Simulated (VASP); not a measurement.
# AlNi (P4mm) in VASP: notebook

AlNi is run at these levels: PBE; tasks: single point.

Program: VASP 6.6.1. These are calculated values, not measurements. Logs are shortened: lines on timing, memory, paths and dates and some standing lists are left out, and cuts for length are marked.

## (1) The cell of the first run

It takes space group P4mm (No. 99, tetragonal). The conventional cell has a = 2.893 Å, b = 2.893 Å, c = 2.893 Å, α = 90.00°, β = 90.00°, γ = 90.00°. Within 3.2 Å of Al (site symmetry 4mm) lie 8 Ni at 2.42 to 2.59 Å and 6 Al at 2.89 Å. Ni (site symmetry 4mm) has 8 Al at 2.42 to 2.59 Å and 6 Ni at 2.89 Å within 3.2 Å.

## (2) Single point, PBE (atoms displaced along a vibrational mode)

File INCAR:

```
PREC = Accurate ; ENCUT = 520
EDIFF = 1E-7 ; ISMEAR = 0
SIGMA = 0.15 ; LREAL = False
LASPH = True ; NELM = 60
ALGO = Normal ; ISIF = 2
LWAVE = False ; LCHARG = False
GGA = PE ; NBANDS = 14
```

File KPOINTS:

```
Automatic mesh
0
Gamma
  16 16 16
```

File POSCAR:

```
AlNi
1.0
    2.8927237805      0.0000000000      0.0000000000
    0.0000000000      2.8927237805      0.0000000000
    0.0000000000      0.0000000000      2.8927237805
Al Ni
1 1
Direct
    0.0000000000      0.0000000000     -0.0345694949
    0.5000000000      0.5000000000      0.5158917043
```

Potentials or basis: VASP PAW PBE potentials, release 64 (Al, Ni).

Started as:

```
$ cat potpaw_PBE.64/Al/POTCAR potpaw_PBE.64/Ni/POTCAR > POTCAR
$ mpirun -np 1 vasp_std > vasp.out
```

OUTCAR:

```text
PREC = Accurate
   ENCUT = 520
   EDIFF = 1E-7
   ISMEAR = 0
   LREAL = False
   LASPH = True
   NELM = 60
   ISIF = 2
   GGA = PE

 ion  position               nearest neighbor table
   1  0.000  0.000  0.965-   2 2.42   2 2.42   2 2.42   2 2.42   2 2.59   2 2.59   2 2.59   2 2.59

   2  0.500  0.500  0.516-   1 2.42   1 2.42   1 2.42   1 2.42   1 2.59   1 2.59   1 2.59   1 2.59

  LATTYP: Found a simple cubic cell.
 ALAT       =     2.8927237805

  Lattice vectors:

 A1 = (   2.8927237805,   0.0000000000,   0.0000000000)
 A2 = (   0.0000000000,   2.8927237805,   0.0000000000)
 A3 = (   0.0000000000,   0.0000000000,   2.8927237805)

Analysis of symmetry for initial positions (statically):
=====================================================================
 Subroutine PRICEL returns:
 Original cell was already a primitive cell.

 Routine SETGRP: Setting up the symmetry group for a
 simple cubic supercell.

 Subroutine GETGRP returns: Found  8 space group operations
 (whereof  8 operations were pure point group operations)
 out of a pool of 48 trial point group operations.

The static configuration has the point symmetry C_4v.

Analysis of symmetry for dynamics (positions and initial velocities):
=====================================================================
 Subroutine PRICEL returns:
 Original cell was already a primitive cell.

 Routine SETGRP: Setting up the symmetry group for a
 simple cubic supercell.

 Subroutine GETGRP returns: Found  8 space group operations
 (whereof  8 operations were pure point group operations)
 out of a pool of 48 trial point group operations.

The dynamic configuration has the point symmetry C_4v.

 Subroutine INISYM returns: Found  8 space group operations
 (whereof  8 operations are pure point group operations),
 and found     1 'primitive' translations

----------------------------------------------------------------------------------------

                                     Primitive cell

  volume of cell :      24.2059

  direct lattice vectors                    reciprocal lattice vectors
     2.892723780  0.000000000  0.000000000     0.345694949  0.000000000  0.000000000
     0.000000000  2.892723780  0.000000000     0.000000000  0.345694949  0.000000000
     0.000000000  0.000000000  2.892723780     0.000000000  0.000000000  0.345694949

  length of vectors
     2.892723780  2.892723780  2.892723780     0.345694949  0.345694949  0.345694949

  position of ions in fractional coordinates (direct lattice)
     0.000000000  0.000000000  0.965430505
     0.500000000  0.500000000  0.515891704

  ion indices of the primitive-cell ions
   primitive index   ion index
                 1           1
                 2           2

----------------------------------------------------------------------------------------

 KPOINTS: Automatic mesh

Automatic generation of k-mesh.
 Grid dimensions read from file:
 generate k-points for:   16   16   16

 Generating k-lattice:

  Cartesian coordinates                     Fractional coordinates (reciprocal lattice)
     0.021605934  0.000000000  0.000000000     0.062500000  0.000000000  0.000000000
     0.000000000  0.021605934  0.000000000     0.000000000  0.062500000  0.000000000
     0.000000000  0.000000000  0.021605934     0.000000000  0.000000000  0.062500000

  Length of vectors
     0.021605934  0.021605934  0.021605934

  Shift w.r.t. Gamma in fractional coordinates (k-lattice)
     0.000000000  0.000000000  0.000000000

 Subroutine IBZKPT returns following result:
 ===========================================

 Found    405 irreducible k-points:

 Following reciprocal coordinates:
            Coordinates               Weight
  0.000000  0.000000  0.000000      1.000000
  0.062500  0.000000  0.000000      4.000000
  0.000000  0.000000  0.062500      2.000000
  0.125000  0.000000  0.000000      4.000000
  0.000000  0.000000  0.125000      2.000000
  0.187500  0.000000  0.000000      4.000000
[... 16 lines left out ...]
  0.187500  0.062500  0.000000      8.000000
  0.000000  0.187500  0.062500      8.000000
 [... further k-points ...]
   k-points           NKPTS =    405   k-points in BZ     NKDIM =    405   number of bands    NBANDS=     14
   number of dos      NEDOS =    301   number of ions     NIONS =      2
   total plane-waves  NPLWV =  13824
   dimension x,y,z NGX =    24 NGY =   24 NGZ =   24
   dimension x,y,z NGXF=    48 NGYF=   48 NGZF=   48
   ions per type =               1   1
   NGX,Y,Z   is equivalent  to a cutoff of  13.79, 13.79, 13.79 a.u.
   NGXF,Y,Z  is equivalent  to a cutoff of  27.59, 27.59, 27.59 a.u.
 SYSTEM =  unknown system
   PREC   = accura    normal or accurate (medium, high low for compatibility)
   ISTART =      0    job   : 0-new  1-cont  2-samecut
   ICHARG =      2    charge: 1-file 2-atom 10-const
   ISPIN  =      1    spin polarized calculation?
   LNONCOLLINEAR =      F non collinear calculations
   LSORBIT =      F    spin-orbit coupling
   LASPH  =      T    aspherical Exc in radial PAW
   ENCUT  =  520.0 eV  38.22 Ry    6.18 a.u.   5.38  5.38  5.38*2*pi/ulx,y,z
   NELM   =     60;   NELMIN=  2; NELMDL= -5     # of ELM steps
   EDIFF  = 0.1E-06   stopping-criterion for ELM
   LREAL  =      F    real-space projection
   EDIFFG = 0.1E-05   stopping-criterion for IOM
   NSW    =      0    number of steps for IOM
   IBRION =     -1    ionic relax: 0-MD 1-quasi-New 2-CG
   NFREE  =      0    steps in history (QN), initial steepest desc. (CG)
   ISIF   =      2    stress and relaxation
   ISYM   =      2    0-nonsym 1-usesym 2-fastsym
   POTIM  = 0.5000    time-step for ionic-motion
   TEBEG  =    0.0;   TEEND  =   0.0 temperature during run
   PSTRESS=    0.0 pullay stress
   NELECT =      13.0000    total number of electrons
   NUPDOWN=      -1.0000    fix difference up-down
   EMIN   =  10.00;   EMAX   =-10.00  energy-range for DOS
   EFERMI =   0.00;   METHOD = LEGACY
   ISMEAR =     0;   SIGMA  =   0.15  broadening in eV -4-tet -1-fermi 0-gaus
   EFERMI_NEDOS =   21; number of points for ismear=-14 and -15
   IALGO  =     38    algorithm
   IMIX   =      4    mixing-type and parameters
     AMIX     =   0.40;   BMIX     =  1.00
     AMIX_MAG =   1.60;   BMIX_MAG =  1.00
  volume/ion in A,a.u.               =      12.10        81.67
  Fermi-wavevector in a.u.,A,eV,Ry     =   1.330707  2.514671 24.092926  1.770780
  Thomas-Fermi vector in A             =   2.459773
   LORBIT       =      0    0 simple, 1 ext, 2 COOP (PROOUT), +10 PAW based schemes
   GGA     = PE    functional components
   LHFCALC =     F    Hartree Fock is set to
   AEXX    =    0.0000 exact exchange contribution
   IVDW    =     0    specifies the selected vdW correction
   LEPSILON=     F    determine dielectric tensor
   LRPA    =     F    only Hartree local field effects (RPA)
 non-spin polarized calculation
 Gauss-broadening in eV      SIGMA  =   0.15
  energy-cutoff  :      520.00
  volume of cell :       24.21
 maximum number of plane-waves:       672
 NGX is ok and might be reduce to    24
   NGX = 11   NGY = 11   NGZ = 11

 number of electron      13.0000009 magnetization

 Free energy of the ion-electron system (eV)
  ---------------------------------------------------
  ext. energy  EPLUGINS =         0.00000000
  ---------------------------------------------------
  free energy    TOTEN  =       -10.48295606 eV

  energy without entropy =      -10.47417685  energy(sigma->0) =      -10.47856646

 E-fermi :   9.8610     XC(G=0): -11.9842

 val. band max:        9.8595016728   @ k =   0.1250   0.3750   0.3125
 cond. band min:       9.8620618010   @ k =   0.3750   0.1875   0.1875
 fundamental gap:      0.0025601282
 Fermi energy:         9.8609891868

 k-point     1 :       0.0000    0.0000    0.0000
  band No.  band energies     occupation
      1      -1.1816      2.00000
      2       6.6642      2.00000
      3       6.6853      2.00000
      4       8.3172      2.00000
      5       8.3373      2.00000
      6       8.3373      2.00000
      7      15.3188      0.00000
      8      15.3188      0.00000
      9      15.3348      0.00000
     10      17.9740      0.00000
     11      17.9804      0.00000
     12      23.2532      0.00000
     13      30.4647      0.00000
     14      30.4667      0.00000

 k-point     2 :       0.0625    0.0000    0.0000
  band No.  band energies     occupation
      1      -1.1102      2.00000
      2       6.6620      2.00000
      3       6.6992      2.00000
      4       8.2852      2.00000
      5       8.3069      2.00000
      6       8.3414      2.00000
      7      14.5173      0.00000
      8      15.4134      0.00000
      9      15.4567      0.00000
     10      17.9841      0.00000
     11      18.6686      0.00000
     12      23.5071      0.00000
     13      29.6947      0.00000
     14      29.7778      0.00000

 k-point     3 :       0.0000    0.0000    0.0625
  band No.  band energies     occupation
      1      -1.1104      2.00000
      2       6.6800      2.00000
      3       6.6807      2.00000
      4       8.3067      2.00000
      5       8.3067      2.00000
      6       8.3205      2.00000
      7      14.5477      0.00000
      8      15.4126      0.00000
      9      15.4126      0.00000
     10      17.9797      0.00000
     11      18.6956      0.00000
     12      23.4988      0.00000
     13      29.6791      0.00000
     14      29.6791      0.00000
[... 324 lines left out ...]
 k-point    23 :       0.1875    0.0625    0.0000
  band No.  band energies     occupation
      1      -0.4737      2.00000
      2       6.5591      2.00000
      3       6.8178      2.00000
      4       8.0356      2.00000
      5       8.1061      2.00000
      6       8.3362      2.00000
      7      11.8628      0.00000
      8      15.2675      0.00000
      9      16.3034      0.00000
     10      18.5418      0.00000
     11      21.0227      0.00000
     12      25.6944      0.00000
     13      25.8927      0.00000
     14      26.9502      0.00000

 k-point    24 :       0.0000    0.1875    0.0625
  band No.  band energies     occupation
      1      -0.4739      2.00000
      2       6.5590      2.00000
      3       6.8174      2.00000
      4       8.0627      2.00000
      5       8.0796      2.00000
      6       8.3362      2.00000
      7      11.8603      0.00000
      8      15.3206      0.00000
      9      16.2227      0.00000
     10      18.5842      0.00000
     11      21.0098      0.00000
     12      25.4787      0.00000
     13      26.2523      0.00000
     14      26.8145      0.00000

 [... further k-points ...]

------------------------ aborting loop because EDIFF is reached ----------------------------------------

  FORCE on cell =-STRESS in cart. coord.  units (eV):
  Direction    XX          YY          ZZ          XY          YZ          ZX
  --------------------------------------------------------------------------------------
  -------------------------------------------------------------------------------------
  Total        0.2652214      0.2652214      0.1130449      0.0000000      0.0000000      0.0000000
  in kB       17.5548983     17.5548983      7.4823933      0.0000000      0.0000000      0.0000000
  external PRESSURE =      14.1973966 kB  Pullay stress =       0.0000000 kB

 VOLUME and BASIS-vectors are now :
 -----------------------------------------------------------------------------
  energy-cutoff  :      520.00
  volume of cell :       24.21
      direct lattice vectors                 reciprocal lattice vectors
     2.892723780  0.000000000  0.000000000     0.345694949  0.000000000  0.000000000
     0.000000000  2.892723780  0.000000000     0.000000000  0.345694949  0.000000000
     0.000000000  0.000000000  2.892723780     0.000000000  0.000000000  0.345694949

 POSITION                                       TOTAL-FORCE (eV/Angst)
 -----------------------------------------------------------------------------------
      0.00000      0.00000      2.79272        -0.000000      0.000000      0.832128
      1.44636      1.44636      1.49233         0.000000     -0.000000     -0.832128
 -----------------------------------------------------------------------------------
    total drift:                                0.000000     -0.000000      0.000359

  FREE ENERGIE OF THE ION-ELECTRON SYSTEM (eV)
  ---------------------------------------------------
  free  energy   TOTEN  =       -10.4829560636 eV

  energy  without entropy=      -10.4741768527  energy(sigma->0) =      -10.47856646
```

Wall time 4 min (1 thread of AMD EPYC, shared host); peak memory 0.22 GiB.

Results:

```
Free energy            : -10.4830 eV
Pressure               : 1.4 GPa
Largest force          : 0.832 eV/Å
Band gap on the k mesh : zero (an odd number of electrons rules out a gap without spin polarisation)
```

Forces in eV/Å, atoms in the order of the input:
```
Al   0.000  0.000  0.832
Ni   0.000  0.000 -0.832
```

Stress tensor (GPa, compression positive):
```
1.76 0.00 0.00
0.00 1.76 0.00
0.00 0.00 0.75
```

Caveat: the cell differs from its parent crystal (atoms displaced along a vibrational mode). Spin polarisation is off, so any magnetic state and its effect on volume and gap are missing.

## (3) Single point, PBE (atoms displaced along a vibrational mode, the cell strained)

File INCAR:

```
ALGO     = Fast           # electronic algorithm
EDIFF    = 1E-6           # SCF threshold, eV
ENCUT    = 520            # plane-wave cutoff, eV
GGA      = PE             # functional
ISIF     = 2              # what is computed and relaxed
ISMEAR   = 0              # smearing method
LASPH    = True           # aspherical terms in the spheres
LCHARG   = False          # write CHGCAR
LREAL    = False          # projectors in reciprocal space
LWAVE    = False          # write WAVECAR
NBANDS   = 14             # bands
NELM     = 60             # most SCF steps
PREC     = Accurate       # precision mode
SIGMA    = 0.15           # smearing width, eV
```

File KPOINTS:

```
k-points
0
Gamma
  16 16 16
```

File POSCAR:

```
AlNi
1.0
    2.9167333879      0.0000000000      0.0000000000
    0.0000000000      2.9167333879      0.0000000000
    0.0000000000      0.0000000000      2.9167333879
Al Ni
1 1
Direct
    0.0000000000      0.0000000000     -0.0345694949
    0.5000000000      0.5000000000      0.5158917043
```

Potentials or basis: VASP PAW PBE potentials, release 64 (Al, Ni).

Started as:

```
$ cat potpaw_PBE.64/Al/POTCAR potpaw_PBE.64/Ni/POTCAR > POTCAR
$ mpirun -np 1 vasp_std > vasp.out
```

Wall time 5 min (1 thread of AMD EPYC, shared host); peak memory 0.22 GiB.

The run converged. Its results:

- Free energy: -10.4810 eV
- Pressure: -2.6 GPa
- Largest force: 0.758 eV/Å
- Band gap on the k mesh: zero (an odd number of electrons rules out a gap without spin polarisation)

Forces in eV/Å, atoms in the order of the input:
```
Al   0.000  0.000  0.758
Ni   0.000  0.000 -0.758
```

Stress tensor (GPa, compression positive):
```
-2.30  0.00  0.00
 0.00 -2.30  0.00
 0.00  0.00 -3.16
```

Levels at points of the mesh, in eV from the Fermi level:
```tsv
k point	band 3	band 4	band 5	band 6	band 7	band 8	band 9	band 10	band 11	band 12
(0.00, 0.00, 0.00)	-3.06	-1.49	-1.47	-1.47	5.35	5.35	5.37	8.03	8.03	12.96
(0.50, 0.00, 0.00)	-2.62	-2.17	-2.14	-1.40	-0.64	8.26	9.85	9.94	10.39	10.54
(0.00, 0.00, 0.50)	-2.64	-2.14	-2.14	-1.41	-0.62	8.28	9.71	9.71	10.65	10.65
(0.50, 0.50, 0.00)	-2.83	-2.83	-1.91	-1.91	-0.98	1.40	2.28	11.95	14.25	14.25
(0.00, 0.50, 0.50)	-2.78	-2.65	-2.00	-1.97	-0.98	1.42	2.28	11.90	14.73	14.85
(0.50, 0.50, 0.50)	-3.91	-0.95	-0.94	1.97	1.97	2.07	3.22	4.35	4.35	4.46
```

Caveat: the cell differs from its parent crystal (atoms displaced along a vibrational mode, the cell strained). Spin polarisation is off, so any magnetic state and its effect on volume and gap are missing.
